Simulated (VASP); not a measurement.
# W: single point with PBEsol

W:

```
W
1.0
    -1.59730    1.59730   -1.59730
    -1.59730   -1.59730    1.59730
     0.00000    7.98650    4.79190
W
4
Cartesian
  0.0000 5.5906 5.5906
  -1.5973 0.7987 0.7987
  0.0000 2.3960 2.3960
  -1.5973 3.9933 3.9932
```

This cell differs from its parent crystal: the part above a cut slid along it.

| Property | Result |
| --- | --- |
| Program | VASP 6.6.1 |
| Task | single point |
| Functional | PBEsol |
| Potentials or basis | VASP PAW PBE potentials, release 64 (W_sv) |
| Cutoff | 520 eV |
| k mesh | 18 × 18 × 5 |
| Occupations | gaussian, width 0.15 eV |
| Spin | no spin polarisation |
| Dipole correction | no |
| Further INCAR settings | ALGO = Fast; EDIFF = 1e-06; NBANDS = 36; ISYM = 0 |

```
Pressure               : 0.6 GPa
Largest force          : 5.370 eV/Å
Band gap on the k mesh : zero (bands 28 and 29 overlap by 2.10 eV)
```

Forces on the atoms (eV/Å):
```
W    0.000 -3.796 -3.797
W    0.000  3.796  3.797
W    0.000  0.178  0.179
W    0.000 -0.178 -0.179
```

Stress tensor (GPa, compression positive):
```
-10.05   0.00   0.00
  0.00   5.97  12.55
  0.00  12.55   5.91
```

Levels at points of the mesh, in eV from the Fermi level:
```
           k point  band 24  band 25  band 26  band 27  band 28  band 29  band 30  band 31  band 32  band 33
(0.00, 0.00, 0.00)    -1.57    -1.45    -1.44    -0.63    -0.49    -0.42     0.70     0.75     1.54     1.74
(0.50, 0.00, 0.00)    -2.74    -1.49    -1.46     0.00     0.24     1.28     1.97     1.98     2.80     3.06
(0.00, 0.50, 0.00)    -2.74    -1.49    -1.46     0.00     0.24     1.28     1.97     1.98     2.80     3.06
(0.50, 0.50, 0.00)    -1.69    -1.26    -1.02    -0.71    -0.50     1.42     2.60     4.71     4.90     5.06
```

Run time: 63 min on 1 thread of Oxide Virtual Turin-like Processor, with other jobs on the host, peak memory 1.2 GiB.

Caveat: the cell differs from its parent crystal (the part above a cut slid along it); the stress differs along the axes, from -10 to 6 GPa; the PAW data sets were made with another functional, which shifts forces and pressure a little; spin-orbit coupling is left out, which moves the levels of the heavy elements.
